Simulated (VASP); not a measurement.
Input of a VASP 6.6.1 run:

Contents of INCAR:

```
  PREC = Accurate
  ENCUT = 400
  EDIFF = 1E-6
  ISMEAR = -5
  SIGMA = 0.1
  LREAL = F
  LASPH = T
  NELM = 120
  ALGO = Normal
  ISIF = 2
  LWAVE = F
  LCHARG = T
  LDIPOL = T
  IDIPOL = 3
  DIPOL = 0.5 0.5 0.327
  GGA = PE
  LELF = T
  LVHAR = T
  LVACPOTAV = T
  NBANDS = 32
  GGA_COMPAT = F
  NELMDL = -8
```

The input KPOINTS:

```
Automatic mesh
0
Gamma
  5 5 1
```

The input POSCAR:

```
Al12Si
1.0
    5.7143028096      0.0000000000      0.0000000000
    0.0000000000      5.7143028096      0.0000000000
    0.0000000000      0.0000000000     19.6750228547
Al Si
12 1
Direct
    0.2500000000      0.2500000000      0.2033034487
    0.2500000000      0.7500000000      0.2033034487
    0.7500000000      0.2500000000      0.2033034487
    0.7500000000      0.7500000000      0.2033034487
    0.0000000000      0.0000000000      0.3092772455
    0.0000000000      0.5000000000      0.3092772455
    0.5000000000      0.0000000000      0.3092772455
    0.5000000000      0.5000000000      0.3092772455
    0.2500000000      0.2500000000      0.4155025849
    0.2500000000      0.7500000000      0.4155025849
    0.7500000000      0.2500000000      0.4155025849
    0.7500000000      0.7500000000      0.4155025849
    0.2500000000      0.2500000000      0.5339353159
```

Potentials or basis: VASP PAW PBE potentials, release 64 (Al, Si).

Command:

```bash
$ cat potpaw_PBE.64/Al/POTCAR potpaw_PBE.64/Si/POTCAR > POTCAR
$ mpirun -np 1 vasp_std > vasp.out
```

(1) Predict the largest force.

(2) Predict the band gap on the k mesh.

Answers

(1) 1.093 eV/Å.

(2) zero (bands 20 and 21 overlap by 0.85 eV).

Caveat: tetrahedron occupations give inexact forces and stress in metals.

Run time: the PBE single point behind this (13 atoms in its input) took 2.7 min of wall time on one MPI rank of Intel Xeon 8481C. The host was shared, so the time is rough.
